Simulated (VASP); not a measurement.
GaSeF:

```
Ga Se F
1.0
     3.43832    0.00000    0.00000
     0.00000    3.43832    0.00000
     0.00000    0.00000    4.92540
Ga Se F
1 1 1
Direct
  0.00000 0.00000 0.00000
  0.00000 0.00000 0.50000
  0.50000 0.50000 0.50000
```

The cell was generated, and may not be a known phase.

- Program: VASP 6.6.1
- Task: relaxation of cell and atoms
- Functional: PBE
- Potentials or basis: VASP PAW PBE potentials, release 64 (Ga_d, Se, F)
- Cutoff: 600 eV
- k mesh: 4 × 4 × 3
- Occupations: gaussian, width 0.15 eV
- Spin: no spin polarisation

At the start: pressure 5.7 GPa; volume 19.41 Å³/atom.

Question: Where does the relaxation end?

Answer: Over 7 steps the energy falls by 126.1 meV/atom and the volume is 22.01 Å³/atom (+13.4 %); space group P4/mmm (No. 123, to 0.1 Å) before and after.

Step by step:
| step | energy change (eV) | largest force (eV/Å) | pressure (GPa) | volume (Å³) |
| --- | --- | --- | --- | --- |
| 1 | 0.0000 | 0.0000 | 5.71 | 58.23 |
| 2 | -0.2600 | 0.0000 | 1.22 | 64.17 |
| 3 | -0.3226 | 0.0000 | -1.89 | 69.70 |
| 4 | -0.3242 | 0.0000 | -1.54 | 68.98 |
| 5 | -0.3644 | 0.0000 | -1.06 | 67.41 |
| 6 | -0.3782 | 0.0000 | -0.37 | 65.96 |
| 7 | -0.3782 | 0.0000 | -0.41 | 66.02 |

Final structure:
```
Ga Se F
1.0
     3.37877    0.00000    0.00000
     0.00000    3.37877    0.00000
     0.00000    0.00000    5.78325
Ga Se F
1 1 1
Cartesian
  0.0000 0.0000 0.0000
  0.0000 0.0000 2.8916
  1.6894 1.6894 2.8916
```

Caveat: the k points lie up to 0.46 Å⁻¹ apart in the final cell, too coarse for converged energies and pressures of a metal; a cell axis changed by over 15 % at a fixed basis, so the end point is rough.

Time and hardware: the PBE cell relaxation behind this (3 atoms in its input) needed 59 s on one MPI rank of Intel Xeon 8481C. The command was `mpirun -np 1 vasp_std > vasp.out`. The host was shared with other jobs, which can slow a run.
